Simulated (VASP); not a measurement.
# Be (P6_3/mmc) in VASP: single point with PBEsol

Aim: the single point of Be with PBEsol.

All numbers are computed with VASP 6.6.1; they aren't measurements. Logs are shortened: lines on timing, memory, paths and dates and some standing lists are left out, and cuts for length are marked.

## Step 1: The cell of the first run

The structure is hexagonal, space group P6_3/mmc (No. 194). The conventional cell has a = 2.258 Å, b = 2.258 Å, c = 3.550 Å, α = 90.00°, β = 90.00°, γ = 120.00°. Within 2.9 Å of Be (site symmetry -6m2) lie 12 Be at 2.20 to 2.26 Å.

## Step 2: Single point, PBEsol

The input, INCAR:

```
SYSTEM = Be
  PREC = Accurate
  ENCUT = 600
  EDIFF = 1E-6
  ISMEAR = -1
  SIGMA = 0.1
  LREAL = .False.
  LASPH = .True.
  NELM = 120
  ALGO = Normal
  ISIF = 2
  LWAVE = .False.
  LCHARG = .False.
  GGA = PS
  NBANDS = 9
  GGA_COMPAT = .False.
```

The input, KPOINTS:

```
regular mesh
0
Gamma
  16 16 9
  0 0 0
```

The input, POSCAR:

```
Be
1.0
    2.2577918983      0.0000000000      0.0000000000
   -1.1288959492      1.9553051404      0.0000000000
    0.0000000000      0.0000000000      3.5499477698
Be
2
Direct
    0.3333333333      0.6666666667      0.2500000000
    0.6666666667      0.3333333333      0.7500000000
```

Potentials or basis: VASP PAW PBE potentials, release 64 (Be).

The run is started by

```bash
$ cat potpaw_PBE.64/Be/POTCAR > POTCAR
$ mpirun -np 1 vasp_std > vasp.out
```

OUTCAR:

```text
SYSTEM = Be
   PREC = Accurate
   ENCUT = 600
   EDIFF = 1E-6
   ISMEAR = -1
   LREAL = .False.
   LASPH = .True.
   NELM = 120
   ISIF = 2
   GGA = PS

 ion  position               nearest neighbor table
   1  0.333  0.667  0.250-   2 2.20   2 2.20   2 2.20   2 2.20   2 2.20   2 2.20
   2  0.667  0.333  0.750-   1 2.20   1 2.20   1 2.20   1 2.20   1 2.20   1 2.20

  LATTYP: Found a hexagonal cell.
 ALAT       =     2.2577918983
 C/A-ratio  =     1.5723095527

  Lattice vectors:

 A1 = (   2.2577918983,   0.0000000000,   0.0000000000)
 A2 = (  -1.1288959492,   1.9553051404,   0.0000000000)
 A3 = (   0.0000000000,   0.0000000000,   3.5499477698)

Analysis of symmetry for initial positions (statically):
=====================================================================
 Subroutine PRICEL returns:
 Original cell was already a primitive cell.

 Routine SETGRP: Setting up the symmetry group for a
 hexagonal supercell.

 Subroutine GETGRP returns: Found 24 space group operations
 (whereof 12 operations were pure point group operations)
 out of a pool of 24 trial point group operations.

The static configuration has the point symmetry D_3d.
 The point group associated with its full space group is D_6h.

Analysis of symmetry for dynamics (positions and initial velocities):
=====================================================================
 Subroutine PRICEL returns:
 Original cell was already a primitive cell.

 Routine SETGRP: Setting up the symmetry group for a
 hexagonal supercell.

 Subroutine GETGRP returns: Found 24 space group operations
 (whereof 12 operations were pure point group operations)
 out of a pool of 24 trial point group operations.

The dynamic configuration has the point symmetry D_3d.
 The point group associated with its full space group is D_6h.

 Subroutine INISYM returns: Found 24 space group operations
 (whereof 12 operations are pure point group operations),
 and found     1 'primitive' translations

----------------------------------------------------------------------------------------

                                     Primitive cell

  volume of cell :      15.6719

  direct lattice vectors                    reciprocal lattice vectors
     2.257791898  0.000000000  0.000000000     0.442910616  0.255714563  0.000000000
    -1.128895949  1.955305140  0.000000000     0.000000000  0.511429127  0.000000000
     0.000000000  0.000000000  3.549947770     0.000000000  0.000000000  0.281694285

  length of vectors
     2.257791898  2.257791898  3.549947770     0.511429127  0.511429127  0.281694285

  position of ions in fractional coordinates (direct lattice)
     0.333333333  0.666666667  0.250000000
     0.666666667  0.333333333  0.750000000

  ion indices of the primitive-cell ions
   primitive index   ion index
                 1           1
                 2           2

----------------------------------------------------------------------------------------

 KPOINTS: regular mesh

Automatic generation of k-mesh.
 Grid dimensions read from file:
 generate k-points for:   16   16    9

 Generating k-lattice:

  Cartesian coordinates                     Fractional coordinates (reciprocal lattice)
     0.027681913  0.015982160  0.000000000     0.062500000 -0.000000000  0.000000000
     0.000000000  0.031964320  0.000000000     0.000000000  0.062500000  0.000000000
     0.000000000  0.000000000  0.031299365     0.000000000  0.000000000  0.111111111

  Length of vectors
     0.031964320  0.031964320  0.031299365

  Shift w.r.t. Gamma in fractional coordinates (k-lattice)
     0.000000000  0.000000000  0.000000000

 Subroutine IBZKPT returns following result:
 ===========================================

 Found    150 irreducible k-points:

 Following reciprocal coordinates:
            Coordinates               Weight
  0.000000  0.000000  0.000000      1.000000
  0.062500  0.000000  0.000000      6.000000
  0.125000  0.000000  0.000000      6.000000
  0.187500  0.000000  0.000000      6.000000
  0.250000  0.000000  0.000000      6.000000
  0.312500  0.000000  0.000000      6.000000
[... 16 lines left out ...]
  0.187500  0.187500  0.000000      6.000000
  0.250000  0.187500  0.000000     12.000000
 [... further k-points ...]
   k-points           NKPTS =    150   k-points in BZ     NKDIM =    150   number of bands    NBANDS=      9
   number of dos      NEDOS =    301   number of ions     NIONS =      2
   total plane-waves  NPLWV =   9072
   dimension x,y,z NGX =    18 NGY =   18 NGZ =   28
   dimension x,y,z NGXF=    36 NGYF=   36 NGZF=   56
   ions per type =               2
   NGX,Y,Z   is equivalent  to a cutoff of  13.25, 13.25, 13.11 a.u.
   NGXF,Y,Z  is equivalent  to a cutoff of  26.51, 26.51, 26.23 a.u.
 SYSTEM =  Be
   PREC   = accura    normal or accurate (medium, high low for compatibility)
   ISTART =      0    job   : 0-new  1-cont  2-samecut
   ICHARG =      2    charge: 1-file 2-atom 10-const
   ISPIN  =      1    spin polarized calculation?
   LNONCOLLINEAR =      F non collinear calculations
   LSORBIT =      F    spin-orbit coupling
   LASPH  =      T    aspherical Exc in radial PAW
   ENCUT  =  600.0 eV  44.10 Ry    6.64 a.u.   4.51  4.51  7.09*2*pi/ulx,y,z
   NELM   =    120;   NELMIN=  2; NELMDL= -5     # of ELM steps
   EDIFF  = 0.1E-05   stopping-criterion for ELM
   LREAL  =      F    real-space projection
   EDIFFG = 0.1E-04   stopping-criterion for IOM
   NSW    =      0    number of steps for IOM
   IBRION =     -1    ionic relax: 0-MD 1-quasi-New 2-CG
   NFREE  =      0    steps in history (QN), initial steepest desc. (CG)
   ISIF   =      2    stress and relaxation
   ISYM   =      2    0-nonsym 1-usesym 2-fastsym
   POTIM  = 0.5000    time-step for ionic-motion
   TEBEG  =    0.0;   TEEND  =   0.0 temperature during run
   PSTRESS=    0.0 pullay stress
   NELECT =       4.0000    total number of electrons
   NUPDOWN=      -1.0000    fix difference up-down
   EMIN   =  10.00;   EMAX   =-10.00  energy-range for DOS
   EFERMI =   0.00;   METHOD = LEGACY
   ISMEAR =    -1;   SIGMA  =   0.10  broadening in eV -4-tet -1-fermi 0-gaus
   EFERMI_NEDOS =   21; number of points for ismear=-14 and -15
   IALGO  =     38    algorithm
   IMIX   =      4    mixing-type and parameters
     AMIX     =   0.40;   BMIX     =  1.00
     AMIX_MAG =   1.60;   BMIX_MAG =  1.00
  volume/ion in A,a.u.               =       7.84        52.88
  Fermi-wavevector in a.u.,A,eV,Ry     =   1.038456  1.962397 14.672393  1.078390
  Thomas-Fermi vector in A             =   2.172941
   LORBIT       =      0    0 simple, 1 ext, 2 COOP (PROOUT), +10 PAW based schemes
   GGA     = PS    functional components
   LHFCALC =     F    Hartree Fock is set to
   AEXX    =    0.0000 exact exchange contribution
   IVDW    =     0    specifies the selected vdW correction
   LEPSILON=     F    determine dielectric tensor
   LRPA    =     F    only Hartree local field effects (RPA)
 non-spin polarized calculation
  energy-cutoff  :      600.00
  volume of cell :       15.67
 maximum number of plane-waves:       540
   NGX =  9   NGY =  9   NGZ = 15

 number of electron       4.0000000 magnetization

 Free energy of the ion-electron system (eV)
  ---------------------------------------------------
  ext. energy  EPLUGINS =         0.00000000
  ---------------------------------------------------
  free energy    TOTEN  =        -8.00242717 eV

  energy without entropy =       -7.99929869  energy(sigma->0) =       -8.00086293

 E-fermi :   7.0299     XC(G=0): -10.6373

 val. band max:        6.7202650943   @ k =   0.3125   0.3125   0.3333
 cond. band min:       7.0371525628   @ k =   0.3125   0.1250   0.0000
 fundamental gap:      0.3168874686
 Fermi energy:         7.0299440214

 k-point     1 :       0.0000    0.0000    0.0000
  band No.  band energies     occupation
      1      -4.3040      2.00000
      2       2.6106      2.00000
      3       8.2705      0.00001
      4      23.1642      0.00000
      5      23.1642      0.00000
      6      26.0358      0.00000
      7      26.0358      0.00000
      8      28.2036      0.00000
      9      34.3167      0.00000

 k-point     2 :       0.0625    0.0000    0.0000
  band No.  band energies     occupation
      1      -4.1917      2.00000
      2       2.7587      2.00000
      3       8.3016      0.00001
      4      22.2363      0.00000
      5      22.4727      0.00000
      6      26.0494      0.00000
      7      26.3968      0.00000
      8      27.9854      0.00000
      9      32.6118      0.00000

 k-point     3 :       0.1250    0.0000    0.0000
  band No.  band energies     occupation
      1      -3.8547      2.00000
      2       3.2023      2.00000
      3       8.3851      0.00000
      4      20.0725      0.00000
      5      21.1682      0.00000
      6      25.9708      0.00000
      7      26.6514      0.00000
      8      27.1959      0.00000
      9      30.1474      0.00000

 k-point     4 :       0.1875    0.0000    0.0000
  band No.  band energies     occupation
      1      -3.2926      2.00000
      2       3.9396      2.00000
      3       8.4750      0.00000
      4      17.5529      0.00000
      5      19.8492      0.00000
      6      25.4403      0.00000
      7      25.5486      0.00000
      8      26.3540      0.00000
      9      27.9477      0.00000
[... 205 lines left out ...]
 k-point    22 :       0.4375    0.1250    0.0000
  band No.  band energies     occupation
      1       2.4457      2.00000
      2       4.2684      2.00000
      3      11.1727      0.00000
      4      12.5170      0.00000
      5      13.9199      0.00000
      6      13.9327      0.00000
      7      19.8034      0.00000
      8      23.3298      0.00000
      9      25.3265      0.00000

 k-point    23 :       0.1875    0.1875    0.0000
  band No.  band energies     occupation
      1      -1.2593      2.00000
      2       6.5663      1.98080
      3       8.5489      0.00000
      4      12.6254      0.00000
      5      15.6626      0.00000
      6      21.1622      0.00000
      7      23.0910      0.00000
      8      23.7020      0.00000
      9      26.0492      0.00000

 k-point    24 :       0.2500    0.1875    0.0000
  band No.  band energies     occupation
      1      -0.1300      2.00000
      2       7.9967      0.00013
      3       8.1001      0.00005
      4      10.9569      0.00000
      5      14.8227      0.00000
      6      19.0729      0.00000
      7      21.9729      0.00000
      8      23.1066      0.00000
      9      24.2514      0.00000

 [... further k-points ...]
[... 5 lines left out ...]
  --------------------------------------------------------------------------------------
  -------------------------------------------------------------------------------------
  Total        0.0380015      0.0380015      0.0450310     -0.0000000      0.0000000     -0.0000000
  in kB        3.8849970      3.8849970      4.6036477     -0.0000000      0.0000000     -0.0000000
  external PRESSURE =       4.1245472 kB  Pullay stress =       0.0000000 kB

 VOLUME and BASIS-vectors are now :
 -----------------------------------------------------------------------------
  energy-cutoff  :      600.00
  volume of cell :       15.67
      direct lattice vectors                 reciprocal lattice vectors
     2.257791898  0.000000000  0.000000000     0.442910616  0.255714563  0.000000000
    -1.128895949  1.955305140  0.000000000     0.000000000  0.511429127  0.000000000
     0.000000000  0.000000000  3.549947770     0.000000000  0.000000000  0.281694285

 POSITION                                       TOTAL-FORCE (eV/Angst)
 -----------------------------------------------------------------------------------
     -0.00000      1.30354      0.88749         0.000000      0.000000      0.000000
      1.12890      0.65177      2.66246        -0.000000     -0.000000      0.000000
 -----------------------------------------------------------------------------------
    total drift:                                0.000000     -0.000000      0.000000

  FREE ENERGIE OF THE ION-ELECTRON SYSTEM (eV)
  ---------------------------------------------------
  free  energy   TOTEN  =        -8.0024271661 eV

  energy  without entropy=       -7.9992986917  energy(sigma->0) =       -8.00086293
```

It took 17 s on 1 thread of Intel Xeon 8481C, shared host; peak memory 0.13 GiB.

What came out:

| Item | Value |
| --- | --- |
| Free energy | -8.0024 eV |
| Pressure | 0.4 GPa |
| Band gap on the k mesh | zero (bands 2 and 3 overlap by 1.59 eV) |

Caveat: the PAW data sets were made with another functional, which shifts forces and pressure a little.

The gap in the log of VASP goes by the Fermi energy; the results here count the filled bands.